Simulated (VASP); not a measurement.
# NaCl (R3m) in VASP: single point with HSE06

Aim: the single point of NaCl with HSE06.

All numbers are computed with VASP 6.6.1; they aren't measurements. Logs are shortened: lines on timing, memory, paths and dates and some standing lists are left out, and cuts for length are marked.

**1. The cell of the first run**

The structure is trigonal, space group R3m (No. 160). The conventional cell has a = 4.541 Å, b = 4.541 Å, c = 10.178 Å, α = 90.00°, β = 90.00°, γ = 120.00°. Na (site symmetry 3m) has 4 Cl at 2.69 to 2.71 Å within 3.5 Å. Within 3.5 Å of Cl (site symmetry 3m) lie 4 Na at 2.69 to 2.71 Å.

**2. Single point, HSE06 (epitaxial 111 strain +4.0%)**

Contents of POSCAR:

```
NaCl
1.0
   -0.1818304836      3.0289332837      3.0289332837
    3.0289332837     -0.1818304836      3.0289332837
    3.0289332837      3.0289332837     -0.1818304836
Na Cl
1 1
Direct
   -0.0071548580     -0.0071548580     -0.0071548580
    0.2571548580      0.2571548580      0.2571548580
```

Contents of INCAR.step1:

```
SYSTEM = NaCl
PREC     = Accurate       ! precision mode
ENCUT    = 400            ! plane-wave cutoff, eV
EDIFF    = 1E-5           ! SCF threshold, eV
ISMEAR   = 0              ! smearing method
SIGMA    = 0.01           ! smearing width, eV
LREAL    = .False.        ! projectors in reciprocal space
LASPH    = .True.         ! aspherical terms in the spheres
NELM     = 120            ! most SCF steps
ALGO     = Normal         ! electronic algorithm
ISIF     = 2              ! what is computed and relaxed
LWAVE    = .True.         ! write WAVECAR
LCHARG   = .False.        ! write CHGCAR
NBANDS   = 14             ! bands
GGA      = PE             ! functional
GGA_COMPAT= .False.
```

Contents of INCAR.step2:

```
SYSTEM = NaCl
PREC     = Accurate       ! precision mode
ENCUT    = 400            ! plane-wave cutoff, eV
EDIFF    = 1E-6           ! SCF threshold, eV
ISMEAR   = 0              ! smearing method
SIGMA    = 0.01           ! smearing width, eV
LREAL    = .False.        ! projectors in reciprocal space
LASPH    = .True.         ! aspherical terms in the spheres
NELM     = 120            ! most SCF steps
ALGO     = Normal         ! electronic algorithm
ISIF     = 2              ! what is computed and relaxed
LWAVE    = .False.        ! write WAVECAR
LCHARG   = .False.        ! write CHGCAR
GGA      = PE             ! functional
LHFCALC  = .True.         ! exact exchange
HFSCREEN = 0.2079         ! screening, 1/A
PRECFOCK = Normal       
NBANDS   = 14             ! bands
ISTART   = 1            
GGA_COMPAT= .False.
```

Contents of KPOINTS:

```
Automatic mesh
0
Gamma
  6 6 6
  0 0 0
```

Potentials or basis: VASP PAW PBE potentials, release 64 (Na_pv, Cl).

Launch:

```sh
cat potpaw_PBE.64/Na_pv/POTCAR potpaw_PBE.64/Cl/POTCAR > POTCAR
cp INCAR.step1 INCAR
mpirun -np 1 vasp_std > vasp.out
cp INCAR.step2 INCAR
mpirun -np 1 vasp_std > vasp.out
```

OUTCAR:

```text
SYSTEM = NaCl
   PREC = Accurate
   ENCUT = 400
   EDIFF = 1E-6
   ISMEAR = 0
   LREAL = .False.
   LASPH = .True.
   NELM = 120
   ISIF = 2
   GGA = PE
   LHFCALC = .True.
   HFSCREEN = 0.2079
   PRECFOCK = Normal
   ISTART = 1

 ion  position               nearest neighbor table
   1  0.993  0.993  0.993-   2 2.69   2 2.71   2 2.71   2 2.71
   2  0.257  0.257  0.257-   1 2.69   1 2.71   1 2.71   1 2.71

  LATTYP: Found a trigonal (rhomboedric) cell.
 ALAT       =     4.2874160049
 COS(alpha) =     0.4391774637

  Lattice vectors:

 A1 = (  -0.1818304836,   3.0289332837,   3.0289332837)
 A2 = (   3.0289332837,  -0.1818304836,   3.0289332837)
 A3 = (   3.0289332837,   3.0289332837,  -0.1818304836)

Analysis of symmetry for initial positions (statically):
=====================================================================
 Subroutine PRICEL returns:
 Original cell was already a primitive cell.

 Routine SETGRP: Setting up the symmetry group for a
 trigonal (rhombohedral) supercell.

 Subroutine GETGRP returns: Found  6 space group operations
 (whereof  6 operations were pure point group operations)
 out of a pool of 12 trial point group operations.

The static configuration has the point symmetry C_3v.

Analysis of symmetry for dynamics (positions and initial velocities):
=====================================================================
 Subroutine PRICEL returns:
 Original cell was already a primitive cell.

 Routine SETGRP: Setting up the symmetry group for a
 trigonal (rhombohedral) supercell.

 Subroutine GETGRP returns: Found  6 space group operations
 (whereof  6 operations were pure point group operations)
 out of a pool of 12 trial point group operations.

The dynamic configuration has the point symmetry C_3v.

 Subroutine INISYM returns: Found  6 space group operations
 (whereof  6 operations are pure point group operations),
 and found     1 'primitive' translations

----------------------------------------------------------------------------------------

                                     Primitive cell

  volume of cell :      60.5761

  direct lattice vectors                    reciprocal lattice vectors
    -0.181830484  3.028933284  3.028933284    -0.150907332  0.160545043  0.160545043
     3.028933284 -0.181830484  3.028933284     0.160545043 -0.150907332  0.160545043
[... 102 lines left out ...]
   IALGO  =     38    algorithm
   IMIX   =      1    mixing-type and parameters
     AMIX     =   0.40;   BMIX     =  1.00
     AMIX_MAG =   1.60;   BMIX_MAG =  1.00
  volume/ion in A,a.u.               =      30.29       204.39
  Fermi-wavevector in a.u.,A,eV,Ry     =   1.004655  1.898523 13.732802  1.009332
  Thomas-Fermi vector in A             =   2.137285
   LORBIT       =      0    0 simple, 1 ext, 2 COOP (PROOUT), +10 PAW based schemes
   GGA     = PE    functional components
   LHFCALC =     T    Hartree Fock is set to
   PRECFOCK=normal    Normal, Fast or Accurate (Low or Medium for compatibility)
   ENCUT4O =  -1.0   cutoff for four orbital integrals eV
   NKREDX  =     1    reduce k-point grid by
   NKREDY  =     1    reduce k-point grid by
   NKREDZ  =     1    reduce k-point grid by
   AEXX    =    0.2500 exact exchange contribution
   HFSCREEN=    0.2079 screening length (either q_TF or 0.3 A-1)
   HFSCREENC=   0.2079 screening length for correlation (either q_TF or 0.3 A-1)
   ENCUTFOCK=  -1.0 apply spherical cutoff to Coloumb kernel
   IVDW    =     0    specifies the selected vdW correction
   LEPSILON=     F    determine dielectric tensor
   LRPA    =     F    only Hartree local field effects (RPA)
 non-spin polarized calculation
 Gauss-broadening in eV      SIGMA  =   0.01
  energy-cutoff  :      400.00
  volume of cell :       60.58
 maximum number of plane-waves:      1117
  NGX = 24; NGY = 24; NGZ = 24

 number of electron      13.9999987 magnetization

 Free energy of the ion-electron system (eV)
  ---------------------------------------------------
  ext. energy  EPLUGINS =         0.00000000
  ---------------------------------------------------
  free energy    TOTEN  =        -7.71633937 eV

  energy without entropy =       -7.71633937  energy(sigma->0) =       -7.71633937

 E-fermi :  -3.2924     XC(G=0):  -5.6757

 val. band max:       -3.3574513662   @ k =   0.0000   0.0000   0.0000
 cond. band min:       2.6277494109   @ k =   0.0000   0.0000   0.0000
 fundamental gap:      5.9852007772
 Fermi energy:        -3.2924161551

 k-point     1 :       0.0000    0.0000    0.0000
  band No.  band energies     occupation
      1     -26.2523      2.00000
      2     -26.2450      2.00000
      3     -26.2450      2.00000
      4     -16.7233      2.00000
      5      -3.5467      2.00000
      6      -3.5467      2.00000
      7      -3.3575      2.00000
      8       2.6277      0.00000
      9       8.7881      0.00000
     10       8.7881      0.00000
     11       9.8568      0.00000
     12      11.0552      0.00000
     13      11.0552      0.00000
     14      13.0044      0.00000
[... 377 lines left out ...]
      1     -26.2620      2.00000
      2     -26.2512      2.00000
      3     -26.2488      2.00000
      4     -16.5318      2.00000
      5      -4.3123      2.00000
      6      -3.9978      2.00000
      7      -3.8045      2.00000
      8       5.2854      0.00000
      9       7.2107      0.00000
     10       8.1117      0.00000
     11       8.9570      0.00000
     12      11.5402      0.00000
     13      12.8362      0.00000
     14      12.9226      0.00000

 [... further k-points ...]

------------------------ aborting loop because EDIFF is reached ----------------------------------------

  FORCE on cell =-STRESS in cart. coord.  units (eV):
  Direction    XX          YY          ZZ          XY          YZ          ZX
  --------------------------------------------------------------------------------------
  -------------------------------------------------------------------------------------
  Total       -0.1440814     -0.1440814     -0.1440814      0.1178358      0.1178358      0.1178358
  in kB       -3.8108107     -3.8108107     -3.8108107      3.1166409      3.1166409      3.1166409
  external PRESSURE =      -3.8108107 kB  Pullay stress =       0.0000000 kB

 VOLUME and BASIS-vectors are now :
 -----------------------------------------------------------------------------
  energy-cutoff  :      400.00
  volume of cell :       60.58
      direct lattice vectors                 reciprocal lattice vectors
    -0.181830484  3.028933284  3.028933284    -0.150907332  0.160545043  0.160545043
     3.028933284 -0.181830484  3.028933284     0.160545043 -0.150907332  0.160545043
     3.028933284  3.028933284 -0.181830484     0.160545043  0.160545043 -0.150907332

 POSITION                                       TOTAL-FORCE (eV/Angst)
 -----------------------------------------------------------------------------------
      5.83399      5.83399      5.83399         0.001248      0.001248      0.001248
      1.51105      1.51105      1.51105        -0.001248     -0.001248     -0.001248
 -----------------------------------------------------------------------------------
    total drift:                                0.000961      0.000964      0.000966

  FREE ENERGIE OF THE ION-ELECTRON SYSTEM (eV)
  ---------------------------------------------------
  free  energy   TOTEN  =        -7.7163393715 eV

  energy  without entropy=       -7.7163393715  energy(sigma->0) =       -7.71633937
```

OUTCAR.step1:

```text
SYSTEM = NaCl
   PREC = Accurate
   ENCUT = 400
   EDIFF = 1E-5
   ISMEAR = 0
   LREAL = .False.
   LASPH = .True.
[... 630 lines left out ...]
      5.83399      5.83399      5.83399        -0.002422     -0.002422     -0.002422
      1.51105      1.51105      1.51105         0.002422      0.002422      0.002422
 -----------------------------------------------------------------------------------
    total drift:                                0.000964      0.000964      0.000962

  FREE ENERGIE OF THE ION-ELECTRON SYSTEM (eV)
  ---------------------------------------------------
  free  energy   TOTEN  =        -6.6318472563 eV

  energy  without entropy=       -6.6318472563  energy(sigma->0) =       -6.63184726
```

OSZICAR.step1:

```text
N       E                     dE             d eps       ncg     rms          rms(c)
DAV:   1     0.879000220546E+02    0.87900E+02   -0.57667E+03   896   0.849E+02
DAV:   2     0.152702089885E+01   -0.86373E+02   -0.80631E+02   984   0.221E+02
DAV:   3    -0.679967182544E+01   -0.83267E+01   -0.82822E+01  1148   0.670E+01
DAV:   4    -0.694302023539E+01   -0.14335E+00   -0.14329E+00  1082   0.102E+01
DAV:   5    -0.694631087666E+01   -0.32906E-02   -0.32905E-02  1162   0.151E+00    0.233E+00
DAV:   6    -0.663246567354E+01    0.31385E+00   -0.56887E-01  1148   0.369E+00    0.169E+00
DAV:   7    -0.661444098780E+01    0.18025E-01   -0.12532E-01  1126   0.173E+00    0.115E+00
DAV:   8    -0.663039718292E+01   -0.15956E-01   -0.13972E-02   962   0.858E-01    0.261E-01
DAV:   9    -0.663068716961E+01   -0.28999E-03   -0.34915E-04  1190   0.134E-01    0.164E-01
DAV:  10    -0.663185405016E+01   -0.11669E-02   -0.14219E-03   980   0.217E-01    0.641E-02
DAV:  11    -0.663184725633E+01    0.67938E-05   -0.14873E-05  1222   0.409E-02
   1 F= -.66318473E+01 E0= -.66318473E+01  d E =-.152307E-35
```

It took 34 min on 1 thread of Intel Xeon Platinum 8259CL at 2.50GHz (Skylake/Cascade Lake), shared host; peak memory 0.28 GiB.

What came out:

```yaml
Free_energy: -7.7163 eV
Pressure: -0.4 GPa
Band_gap_on_the_k_mesh: 5.99 eV
```

Forces in eV/Å, atoms in the order of the input:
```
Na   0.001  0.001  0.001
Cl  -0.001 -0.001 -0.001
```

Stress tensor (GPa, compression positive):
```
-0.38  0.31  0.31
 0.31 -0.38  0.31
 0.31  0.31 -0.38
```

Levels at points of the mesh, in eV from the valence-band top:
```
           k point  band 5  band 6  band 7  band 8  band 9  band 10
(0.00, 0.00, 0.00)   -0.19   -0.19    0.00    5.99   12.15    12.15
(0.50, 0.00, 0.00)   -1.21   -0.24   -0.13    8.69    9.84    11.68
(0.50, 0.50, 0.00)   -1.11   -0.54   -0.34    8.10   10.27    11.77
(0.50, 0.50, 0.50)   -1.16   -0.34   -0.34    8.73   10.29    11.48
```

Caveat: the cell differs from its parent crystal (epitaxial 111 strain +4.0%); the structure was generated, so it needn't be the stable form of NaCl; the PAW data sets were made with another functional, which shifts forces and pressure a little.
